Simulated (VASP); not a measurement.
Wanted: the native input for a VASP 6.6.1 run.

| Item | Value |
| --- | --- |
| Task | single point |
| Functional | LDA |
| Potentials or basis | VASP PAW LDA potentials, release 64 (Ga_d, Sb) |
| Cutoff | 500 eV |
| k mesh | 4 × 4 × 4 |
| Occupations | gaussian, width 0.01 eV |
| Spin | no spin polarisation |
| Dipole correction | no |
| Further INCAR settings | ALGO = Normal; EDIFF = 1e-06; NBANDS = 16 |

The structure of GaSb lies in POSCAR:

```
GaSb
1.0
    0.0000000000      3.0590000000      3.0590000000
    3.0590000000      0.0000000000      3.0590000000
    3.0590000000      3.0590000000      0.0000000000
Ga Sb
1 1
Direct
    0.0000000000      0.0000000000      0.0300000000
    0.2500000000      0.2500000000      0.2500000000
```

One way to write it, as run:

INCAR

```
PREC = Accurate
ENCUT = 500
EDIFF = 1E-6
ISMEAR = 0
SIGMA = 0.01
LREAL = F
LASPH = T
NELM = 120
ALGO = Normal
ISIF = 2
LWAVE = F
LCHARG = F
NBANDS = 16
GGA_COMPAT = F
```

KPOINTS

```
regular mesh
0
Gamma
  4 4 4
```

Potentials or basis: VASP PAW LDA potentials, release 64 (Ga_d, Sb).

Command:

```sh
$ cat potpaw_LDA.64/Ga_d/POTCAR potpaw_LDA.64/Sb/POTCAR > POTCAR
$ mpirun -np 1 vasp_std > vasp.out
```

It gave:

```
Pressure               : -0.5 GPa
Largest force          : 0.990 eV/Å
Band gap on the k mesh : 0.03 eV, indirect (least direct gap 0.34 eV)
```

Caveat: the k points lie up to 0.44 Å⁻¹ apart; spin-orbit coupling is left out, which moves the levels of the heavy elements.

It took 8 s on 1 thread of Intel(R) Xeon(R) Platinum 8559C (Emerald Rapids) (shared host), peak memory 0.16 GiB.
